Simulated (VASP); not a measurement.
## Ba2TiO4: single point with PBEsol

The system is Ba2TiO4.

```
CELL_PARAMETERS angstrom
3.98205 0.00000 0.00000
0.00000 3.98205 0.00000
0.00000 0.00000 8.78815
ATOMIC_POSITIONS crystal
Ba 0.00000 0.00000 0.72557
Ba 0.00000 0.00000 0.27443
Ti 0.50000 0.50000 0.50000
O 0.00000 0.50000 0.50000
O 0.50000 0.50000 0.72662
O 0.50000 0.50000 0.27338
O 0.50000 0.00000 0.50000
```

- Program: VASP 6.6.1
- Task: single point
- Functional: PBEsol
- Potentials or basis: VASP PAW PBE potentials, release 64 (Ba_sv, Ti_sv, O)
- Cutoff: 600 eV
- k mesh: 4 × 4 × 2
- Occupations: gaussian, width 0.1 eV
- Spin: collinear spin
- Starting moments: [0.0, 0.0, 1.0, 0.0, 0.0, 0.0, 0.0] μB

The pressure is -3.6 GPa and the largest force is 0.406 eV/Å. The band gap on the k mesh is 1.87 eV (least direct gap 1.92 eV), the net moment is 0.00 μB per cell and the valence electrons inside the program's atomic spheres are Ba 7.92; Ti 10.25; O 5.01, 4.94 (each value once).

Forces in eV/Å, atoms in the order of the input:
```
Ba   0.000  0.000 -0.406
Ba   0.000  0.000  0.406
Ti   0.000  0.000  0.000
O    0.000  0.000  0.000
O    0.000  0.000 -0.346
O    0.000  0.000  0.346
O    0.000  0.000  0.000
```

Stress tensor (GPa, compression positive):
```
-3.99  0.00  0.00
 0.00 -3.99  0.00
 0.00  0.00 -2.91
```

Levels at points of the mesh, in eV from the valence-band top:
Spin up:
```
           k point  band 24  band 25  band 26  band 27  band 28  band 29  band 30  band 31  band 32  band 33
(0.00, 0.00, 0.00)    -0.97    -0.97    -0.30    -0.05    -0.05     1.87     2.11     3.00     3.00     3.79
(0.50, 0.00, 0.00)    -1.83    -1.53    -0.73    -0.21    -0.21     3.12     3.62     3.65     3.81     3.82
(0.50, 0.50, 0.00)    -0.30    -0.24    -0.24    -0.03    -0.03     3.99     4.11     4.11     4.17     4.17
(0.00, 0.00, 0.50)    -0.97    -0.97    -0.58    -0.05    -0.05     1.87     2.76     2.98     2.98     3.90
(0.50, 0.00, 0.50)    -1.79    -1.51    -0.72    -0.31    -0.22     3.11     3.61     3.62     4.00     4.39
(0.50, 0.50, 0.50)    -0.30    -0.23    -0.23    -0.06    -0.06     4.05     4.05     4.13     4.94     4.94
```
Spin down:
```
           k point  band 25  band 26  band 27  band 28  band 29  band 30  band 31  band 32
(0.00, 0.00, 0.00)    -0.97    -0.30    -0.05    -0.05     1.87     2.11     3.00     3.00
(0.50, 0.00, 0.00)    -1.53    -0.73    -0.21    -0.21     3.12     3.62     3.65     3.81
(0.50, 0.50, 0.00)    -0.24    -0.24    -0.03    -0.03     3.99     4.11     4.11     4.17
(0.00, 0.00, 0.50)    -0.97    -0.58    -0.05    -0.05     1.87     2.76     2.98     2.98
(0.50, 0.00, 0.50)    -1.51    -0.72    -0.31    -0.22     3.11     3.61     3.62     3.99
(0.50, 0.50, 0.50)    -0.23    -0.23    -0.06    -0.06     4.05     4.05     4.13     4.94
```

Run time: 4.6 min on 1 thread of Oxide Virtual Turin-like Processor, on a shared host, peak memory 0.34 GiB.

Caveat: the cell stands under tension; the PAW data sets were made with another functional, which shifts forces and pressure a little; spin-orbit coupling is left out, which moves the levels of the heavy elements. A k mesh can miss the band edges.
